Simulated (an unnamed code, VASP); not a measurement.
## PdPt2: VASP beside the unnamed code

```xyz
6
Lattice="0.0000 3.6939 3.6939 3.6939 0.0000 3.6939 3.6939 3.6939 0.0000" Properties=species:S:1:pos:R:3 pbc="T T T"
Pd    3.6939    3.6939    3.6939
Pd    5.5408    5.5408    5.5408
Pt    0.9235    0.9235    0.9235
Pt    0.9235    2.7704    2.7704
Pt    2.7704    2.7704    0.9235
Pt    2.7704    0.9235    2.7704
```

Alike in both runs: functional PBE; k mesh 10 × 10 × 10; occupations gaussian, width 0.1 eV; no spin polarisation.

The unnamed code relaxed the structure, and its values are those at the end. VASP's run is a single point on that final structure, the one shown.

```csv
,VASP,unnamed code
version,VASP 6.6.1,unnamed code
potentials or method,"VASP PAW PBE potentials, release 64 (Pd, Pt)","scalar-relativistic, plane waves, PAW"
plane-wave cutoff (eV),520,420
valence electrons in the cell,60,108
```

VASP gave:

| Property | Result |
| --- | --- |
| gap on the k mesh at the Fermi level (eV) | none |
| pressure (GPa) | -0.4 |

Problem. Which values does the unnamed code return?

Solution. gap on the k mesh at the Fermi level (eV): none; pressure (GPa): 0.0.

A gap of «none» marks a metal or a gap that the smearing closes. With one functional, cell and mesh, what is left measures potentials, basis and numerics. VASP's potentials hold 60 valence electrons a cell and the unnamed code's 108, so a difference there can come from the potentials and not from the codes.

Neither program's run includes spin-orbit coupling.

Run times:

|  | VASP | unnamed code |
| --- | --- | --- |
| wall time | not given | 74 s |
| run on | 1 core | 1 thread |
| processor | AMD EPYC 7R13 | Arm Neoverse V1 |
| launch command | `mpirun -np 1 vasp_std > vasp.out` | `dft run input.yaml --threads 1 --pin off --max-ram 2560MiB --backend cpu --events-out ev --progress --plain --runs-dir out` |

Each run was timed once on a host shared with other jobs, which can slow it. The unnamed code's time covers its whole relaxation, of 4 steps. The unnamed code was a development build.
